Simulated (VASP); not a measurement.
# Mg3CdTe4 (P-43m) in VASP: relaxation of the atoms with PBE

Aim: the relaxation of the atoms of Mg3CdTe4 with PBE.

Everything below comes from runs of VASP 6.6.1. Logs are shortened: lines on timing, memory, paths and dates and some standing lists are left out, and cuts for length are marked.

## Step 1: The cell of the first run

It takes space group P-43m (No. 215, cubic). The conventional cell has a = 6.334 Å, b = 6.334 Å, c = 6.334 Å, α = 90.00°, β = 90.00°, γ = 90.00°. Within 3.6 Å of Mg (site symmetry -42m) lie 4 Te at 2.73 Å. Cd (site symmetry -43m) has 4 Te at 2.78 Å within 3.7 Å. Within 3.6 Å of Te (site symmetry 3m) lie 3 Mg at 2.73 Å and 1 Cd at 2.78 Å.

## Step 2: Relaxation of the atoms, PBE (31.76 Å³/atom)

The input, INCAR:

```
  ALGO = Normal
  EDIFF = 1E-6
  EDIFFG = -0.01
  ENCUT = 520
  GGA = PE
  IBRION = 2
  ISIF = 2
  ISMEAR = 0
  LASPH = T
  LCHARG = F
  LREAL = F
  LWAVE = F
  NELM = 100
  NSW = 50
  PREC = Accurate
  SIGMA = 0.02
```

The input, KPOINTS:

```
k-points
0
Gamma
  4 4 4
```

The input, POSCAR:

```
Mg3CdTe4
1.0
    6.3337038641      0.0000000000      0.0000000000
    0.0000000000      6.3337038641      0.0000000000
    0.0000000000      0.0000000000      6.3337038641
Mg Cd Te
3 1 4
Direct
    0.0000000000      0.0000000000      0.5000000000
    0.0000000000      0.5000000000      0.0000000000
    0.5000000000      0.0000000000      0.0000000000
    0.5000000000      0.5000000000      0.5000000000
    0.7535777648      0.7535777648      0.7535777648
    0.7535777648      0.2464222352      0.2464222352
    0.2464222352      0.7535777648      0.2464222352
    0.2464222352      0.2464222352      0.7535777648
```

Potentials or basis: VASP PAW PBE potentials, release 64 (Mg, Cd, Te).

On the command line:

```console
cat potpaw_PBE.64/Mg/POTCAR potpaw_PBE.64/Cd/POTCAR potpaw_PBE.64/Te/POTCAR > POTCAR
mpirun -np 1 vasp_std > vasp.out
```

OUTCAR:

```text
EDIFF = 1E-6
   EDIFFG = -0.01
   ENCUT = 520
   GGA = PE
   IBRION = 2
   ISIF = 2
   ISMEAR = 0
   LASPH = T
   LREAL = F
   NELM = 100
   NSW = 50
   PREC = Accurate

 ion  position               nearest neighbor table
   1  0.000  0.000  0.500-   5 2.73   6 2.73   7 2.73   8 2.73
   2  0.000  0.500  0.000-   5 2.73   6 2.73   7 2.73   8 2.73
   3  0.500  0.000  0.000-   5 2.73   6 2.73   7 2.73   8 2.73
   4  0.500  0.500  0.500-   5 2.78   6 2.78   7 2.78   8 2.78
   5  0.754  0.754  0.754-   2 2.73   3 2.73   1 2.73   4 2.78
   6  0.754  0.246  0.246-   2 2.73   3 2.73   1 2.73   4 2.78
   7  0.246  0.754  0.246-   2 2.73   3 2.73   1 2.73   4 2.78
   8  0.246  0.246  0.754-   2 2.73   3 2.73   1 2.73   4 2.78

  LATTYP: Found a simple cubic cell.
 ALAT       =     6.3337038641

  Lattice vectors:

 A1 = (   6.3337038641,   0.0000000000,   0.0000000000)
 A2 = (   0.0000000000,   6.3337038641,   0.0000000000)
 A3 = (   0.0000000000,   0.0000000000,   6.3337038641)

Analysis of symmetry for initial positions (statically):
=====================================================================
 Subroutine PRICEL returns:
 Original cell was already a primitive cell.

 Routine SETGRP: Setting up the symmetry group for a
 simple cubic supercell.

 Subroutine GETGRP returns: Found 24 space group operations
 (whereof 24 operations were pure point group operations)
 out of a pool of 48 trial point group operations.

The static configuration has the point symmetry T_d .

Analysis of symmetry for dynamics (positions and initial velocities):
=====================================================================
 Subroutine PRICEL returns:
 Original cell was already a primitive cell.

 Routine SETGRP: Setting up the symmetry group for a
 simple cubic supercell.

 Subroutine GETGRP returns: Found 24 space group operations
 (whereof 24 operations were pure point group operations)
 out of a pool of 48 trial point group operations.

The dynamic configuration has the point symmetry T_d .

 Subroutine INISYM returns: Found 24 space group operations
 (whereof 24 operations are pure point group operations),
 and found     1 'primitive' translations

----------------------------------------------------------------------------------------

[... 76 lines left out ...]
   ions per type =               3   1   4
   NGX,Y,Z   is equivalent  to a cutoff of  12.60, 12.60, 12.60 a.u.
   NGXF,Y,Z  is equivalent  to a cutoff of  25.20, 25.20, 25.20 a.u.
 SYSTEM =  unknown system
   PREC   = accura    normal or accurate (medium, high low for compatibility)
   ISTART =      0    job   : 0-new  1-cont  2-samecut
   ICHARG =      2    charge: 1-file 2-atom 10-const
   ISPIN  =      1    spin polarized calculation?
   LNONCOLLINEAR =      F non collinear calculations
   LSORBIT =      F    spin-orbit coupling
   LASPH  =      T    aspherical Exc in radial PAW
   ENCUT  =  520.0 eV  38.22 Ry    6.18 a.u.  11.78 11.78 11.78*2*pi/ulx,y,z
   NELM   =    100;   NELMIN=  2; NELMDL= -5     # of ELM steps
   EDIFF  = 0.1E-05   stopping-criterion for ELM
   LREAL  =      F    real-space projection
   EDIFFG = -.1E-01   stopping-criterion for IOM
   NSW    =     50    number of steps for IOM
   IBRION =      2    ionic relax: 0-MD 1-quasi-New 2-CG
   NFREE  =      1    steps in history (QN), initial steepest desc. (CG)
   ISIF   =      2    stress and relaxation
   ISYM   =      2    0-nonsym 1-usesym 2-fastsym
   POTIM  = 0.5000    time-step for ionic-motion
   TEBEG  =    0.0;   TEEND  =   0.0 temperature during run
   PSTRESS=    0.0 pullay stress
   NELECT =      42.0000    total number of electrons
   NUPDOWN=      -1.0000    fix difference up-down
   EMIN   =  10.00;   EMAX   =-10.00  energy-range for DOS
   EFERMI =   0.00;   METHOD = LEGACY
   ISMEAR =     0;   SIGMA  =   0.02  broadening in eV -4-tet -1-fermi 0-gaus
   EFERMI_NEDOS =   21; number of points for ismear=-14 and -15
   IALGO  =     38    algorithm
   IMIX   =      4    mixing-type and parameters
     AMIX     =   0.40;   BMIX     =  1.00
     AMIX_MAG =   1.60;   BMIX_MAG =  1.00
  volume/ion in A,a.u.               =      31.76       214.33
  Fermi-wavevector in a.u.,A,eV,Ry     =   0.898463  1.697849 10.983108  0.807236
  Thomas-Fermi vector in A             =   2.021175
   LORBIT       =      0    0 simple, 1 ext, 2 COOP (PROOUT), +10 PAW based schemes
   GGA     = PE    functional components
   LHFCALC =     F    Hartree Fock is set to
   AEXX    =    0.0000 exact exchange contribution
   IVDW    =     0    specifies the selected vdW correction
   LEPSILON=     F    determine dielectric tensor
   LRPA    =     F    only Hartree local field effects (RPA)
 conjugate gradient relaxation of ions
 non-spin polarized calculation
 Gauss-broadening in eV      SIGMA  =   0.02
  energy-cutoff  :      520.00
  volume of cell :      254.08
 maximum number of plane-waves:      6872
 NGX is ok and might be reduce to    48

--------------------------------------- Ionic step        1  -------------------------------------------

 number of electron      42.0000012 magnetization

 Free energy of the ion-electron system (eV)
  ---------------------------------------------------
  ext. energy  EPLUGINS =         0.00000000
  ---------------------------------------------------
  free energy    TOTEN  =       -23.72198861 eV

  energy without entropy =      -23.72198861  energy(sigma->0) =      -23.72198861

------------------------ aborting loop because EDIFF is reached ----------------------------------------

  FORCE on cell =-STRESS in cart. coord.  units (eV):
  Direction    XX          YY          ZZ          XY          YZ          ZX
  --------------------------------------------------------------------------------------
  -------------------------------------------------------------------------------------
  Total        6.3274737      6.3274737      6.3274737      0.0000000      0.0000000      0.0000000
  in kB       39.8995197     39.8995197     39.8995197      0.0000000      0.0000000      0.0000000
  external PRESSURE =      39.8995197 kB  Pullay stress =       0.0000000 kB
[... 71 lines left out ...]
--------------------------------------- Ionic step        3  -------------------------------------------

 number of electron      42.0000012 magnetization

 Free energy of the ion-electron system (eV)
  ---------------------------------------------------
  ext. energy  EPLUGINS =         0.00000000
  ---------------------------------------------------
  free energy    TOTEN  =       -23.72235055 eV

  energy without entropy =      -23.72235055  energy(sigma->0) =      -23.72235055

 E-fermi :   2.5744     XC(G=0):  -8.2788

 val. band max:        2.4584120774   @ k =   0.0000   0.0000   0.0000
 cond. band min:       4.5401853536   @ k =   0.0000   0.0000   0.0000
 fundamental gap:      2.0817732761
 Fermi energy:         2.5744290165

 k-point     1 :       0.0000    0.0000    0.0000
  band No.  band energies     occupation
      1      -8.2029      2.00000
      2      -7.3909      2.00000
      3      -7.3909      2.00000
      4      -7.3909      2.00000
      5      -5.2150      2.00000
      6      -5.2150      2.00000
[... 314 lines left out ...]
  FREE ENERGIE OF THE ION-ELECTRON SYSTEM (eV)
  ---------------------------------------------------
  free  energy   TOTEN  =       -23.7223505501 eV

  energy  without entropy=      -23.7223505501  energy(sigma->0) =      -23.72235055

 reached required accuracy - stopping structural energy minimisation
```

CONTCAR:

```text
Mg3CdTe4
   1.00000000000000
     6.3337038641000003    0.0000000000000000    0.0000000000000000
     0.0000000000000000    6.3337038641000003    0.0000000000000000
     0.0000000000000000    0.0000000000000000    6.3337038641000003
  Mg              Cd              Te
     3     1     4
Direct
     0.0000000000000000    0.0000000000000000    0.5000000000000000
     0.0000000000000000    0.5000000000000000    0.0000000000000000
     0.5000000000000000    0.0000000000000000    0.0000000000000000
     0.5000000000000000    0.5000000000000000    0.5000000000000000
     0.7539991358206957    0.7539991358206957    0.7539991358206957
     0.7539991358206957    0.2460008641793043    0.2460008641793043
     0.2460008641793043    0.7539991358206957    0.2460008641793043
     0.2460008641793043    0.2460008641793043    0.7539991358206957

  0.00000000E+00  0.00000000E+00  0.00000000E+00
  0.00000000E+00  0.00000000E+00  0.00000000E+00
  0.00000000E+00  0.00000000E+00  0.00000000E+00
  0.00000000E+00  0.00000000E+00  0.00000000E+00
  0.00000000E+00  0.00000000E+00  0.00000000E+00
  0.00000000E+00  0.00000000E+00  0.00000000E+00
  0.00000000E+00  0.00000000E+00  0.00000000E+00
  0.00000000E+00  0.00000000E+00  0.00000000E+00
```

Run time: 3.1 min. Hardware: 1 thread of Intel Xeon 8481C, shared host; peak memory 0.37 GiB.

What came out:

```
Free energy               : -23.7224 eV
Energy gained by relaxing : 0.0 meV/atom
Ionic steps               : 3
Pressure after relaxing   : 4.0 GPa
Band gap on the k mesh    : 2.08 eV
```

Step by step:
| step | energy change (eV) | largest force (eV/Å) | pressure (GPa) |
| --- | --- | --- | --- |
| 1 | 0.0000 | 0.0392 | 3.99 |
| 2 | -0.0002 | 0.0232 | 3.98 |
| 3 | -0.0004 | 0.0002 | 3.98 |

Final structure:
```
CELL_PARAMETERS angstrom
6.33370 0.00000 0.00000
0.00000 6.33370 0.00000
0.00000 0.00000 6.33370
ATOMIC_POSITIONS crystal
Mg 0.00000 0.00000 0.50000
Mg 0.00000 0.50000 0.00000
Mg 0.50000 0.00000 0.00000
Cd 0.50000 0.50000 0.50000
Te 0.75400 0.75400 0.75400
Te 0.75400 0.24600 0.24600
Te 0.24600 0.75400 0.24600
Te 0.24600 0.24600 0.75400
```

Caveat: spin-orbit coupling is left out, which moves the levels of the heavy elements. A k mesh can miss the band edges.
